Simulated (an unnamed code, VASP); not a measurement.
## Two plane-wave programs on WS2

POSCAR

```
WS2
1.0
    3.1803123180      0.0000000000      0.0000000000
   -1.5901561590      2.7542312593      0.0000000000
    0.0000000000      0.0000000000     30.8325707176
W S
1 2
Direct
    0.3333333333      0.6666666667      0.2918991116
    0.6666666667      0.3333333333      0.3424814092
    0.6666666667      0.3333333333      0.2413168140
```

File INCAR.step1:

```
ALGO = Normal
DIPOL = 0.5 0.5 0.292
EDIFF = 1E-4
ENCUT = 520
GGA = PE
IDIPOL = 3
ISMEAR = 0
LASPH = T
LCHARG = F
LDIPOL = T
LREAL = F
LWAVE = T
NBANDS = 20
NELM = 60
PREC = Accurate
SIGMA = 0.01
```

File INCAR.step2:

```
ALGO = Normal
DIPOL = 0.5 0.5 0.292
EDIFF = 1E-6
ENCUT = 520
IDIPOL = 3
ISIF = 2
ISMEAR = 0
ISTART = 1
LASPH = T
LCHARG = F
LDIPOL = T
LMIXTAU = T
LREAL = F
LWAVE = F
METAGGA = R2SCAN
NBANDS = 20
NELM = 60
PREC = Accurate
SIGMA = 0.01
```

KPOINTS

```
k-points
0
Gamma
  6 6 1
```

Input for the unnamed code:

```yaml
crystal:
  lattice:
    - [3.180312318, 0.0, 0.0]
    - [-1.590156159, 2.7542312593, 0.0]
    - [0.0, 0.0, 30.8325707176]
  atoms:
    - { symbol: W, position: [0.3333333333, 0.6666666667, 0.2918991116] }
    - { symbol: S, position: [0.6666666667, 0.3333333333, 0.3424814092] }
    - { symbol: S, position: [0.6666666667, 0.3333333333, 0.241316814] }
  periodic: [true, true, false]
kpoints:
  mp_grid: { grid: [6, 6, 1] }
hamiltonian:
  xc: r2scan
scf:
  occupations: { method: fixed }
output:
  optics:
    e_range: [0.5, 30]
    de: 0.1
    sigma: 0.4
    scissors: 0
    scheme: fermi_dirac
    bands: { spectra_wanted_up_to: 30 }
```

Alike in both runs: task single point; functional r2SCAN; k mesh 6 × 6 × 1; no spin polarisation.

```csv
,VASP,unnamed code
version,VASP 6.6.1,unnamed code
potentials or method,"VASP PAW PBE potentials, release 64 (W_sv, S)","plane waves, PAW"
plane-wave cutoff (eV),520,500
occupations,"gaussian, width 0.01 eV",fixed
valence electrons in the cell,26,26
```

The unnamed code gave:

* gap on the k mesh at the Fermi level (eV): 1.90

Estimate VASP's values.

gap on the k mesh at the Fermi level (eV): 1.92.

VASP's potentials were made for PBE, not for r2SCAN.

Spin-orbit coupling is off throughout.

Run times:

|  | unnamed code | VASP |
| --- | --- | --- |
| wall time | 36 s | not given |
| run on | 4 threads | 1 core |
| processor | AMD EPYC 7R13 (Zen 3) | Intel Xeon Platinum 8488C (Sapphire Rapids) |
| launch command | `dft run input.yaml --threads 4 --pin off --max-ram 5529MiB --backend cpu --events-out ev --progress --plain --runs-dir out` | `mpirun -np 1 vasp_std > vasp.out` |

Each time is that of a single run on a host shared with other jobs, which can slow it. A time includes anything else that the run computed. The unnamed code was a development build. These times show the scale of the cost.
